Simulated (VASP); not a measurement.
Runs of VASP 6.6.1 on Hf. The structure is that of space group Fm-3m (No. 225), or close to it. The cells are those of the table. This isn't the form of Hf at room conditions, which is hcp.

```tsv
task	cell	smearing	gap on the mesh (eV)	pressure (GPa)	relaxed volume (Å³/atom)
relaxation of cell and atoms	relaxed from a = 3.161 Å, angles 60.0°, 1 atom	gaussian 0.1 eV	none	0.0	20.65
single point	a = 3.079 Å, angles 60.0°, 1 atom	gaussian 0.1 eV	none	0.0	-
single point	a = 3.087 Å, angles 60.0°, 1 atom	fermi-dirac 0.15 eV	none	0.0	-
relaxation of cell and atoms	relaxed from a = 3.079 Å, angles 60.0°, 1 atom	fermi-dirac 0.15 eV	none	0.0	(a)
```

Alike in all rows: level LDA; potentials or basis VASP PAW LDA potentials, release 64 (Hf_pv); no spin polarisation; k mesh 12 × 12 × 12; cutoff (eV) 500.

**Question.** Fill in the values left out.

**Answer.** (a) 20.80.

Caveats: spin-orbit coupling is left out, which moves the levels of the heavy elements.

A k mesh can miss the band edges, and the runs leave out spin-orbit coupling on Hf.

A gap of «none» marks levels without a gap at the run's occupations.

Wall-clock times: LDA single point (2 runs), 15 s each; LDA cell relaxation (2 runs), 34 to 47 s each. They ran on one MPI rank of Intel Xeon 8259CL. Launch command: `mpirun -np 1 vasp_std > vasp.out`. The times give a sense of scale, and aren't a controlled comparison. The hosts were shared with other jobs.
